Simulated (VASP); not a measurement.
Runs of VASP 6.6.1 on MgB2. The structure is that of space group P6/mmm (No. 191), or close to it. The cells are those of the table. 

| task | cell | smearing | gap on the mesh (eV) | pressure (GPa) |
| --- | --- | --- | --- | --- |
| relaxation of shape and atoms at fixed volume | relaxed from a = 2.966, b = 2.966, c = 3.333 Å, angles 90.0, 90.0, 120.0°, 3 atoms | gaussian 0.1 eV | none | 16.6 |
| single point | a = 2.999, b = 2.999, c = 3.370 Å, angles 90.0, 90.0, 120.0°, 3 atoms | gaussian 0.1 eV | none | (a) |
| single point | a = 3.093, b = 3.093, c = 3.572 Å, angles 90.0, 90.0, 120.0°, 3 atoms | gaussian 0.1 eV | none | -8.2 |
| single point | a = 3.048, b = 3.048, c = 3.469 Å, angles 90.0, 90.0, 120.0°, 3 atoms | fermi-dirac 0.15 eV | none | -0.3 |

Alike in all rows: level PBE+D3(BJ); potentials or basis VASP PAW PBE potentials, release 64 (Mg, B); no spin polarisation; k mesh 15 × 15 × 12; cutoff (eV) 600.

Question: Fill in the values left out.

Answer: (a) 10.2.

Caveats: the cell stands under pressure (at least some runs); the cell stands under tension (at least some runs).

A gap of «none» marks levels without a gap at the run's occupations.

Wall times with 3 atoms in the input: PBE+D3(BJ) single point (3 runs), 24 to 83 s each; PBE+D3(BJ) cell relaxation, 66 s. They ran on one MPI rank of AMD EPYC (Zen 3) or Intel Xeon 8481C. Launch command: `mpirun -np 1 vasp_std > vasp.out`. This isn't a like-for-like benchmark. The hosts were shared with other jobs.
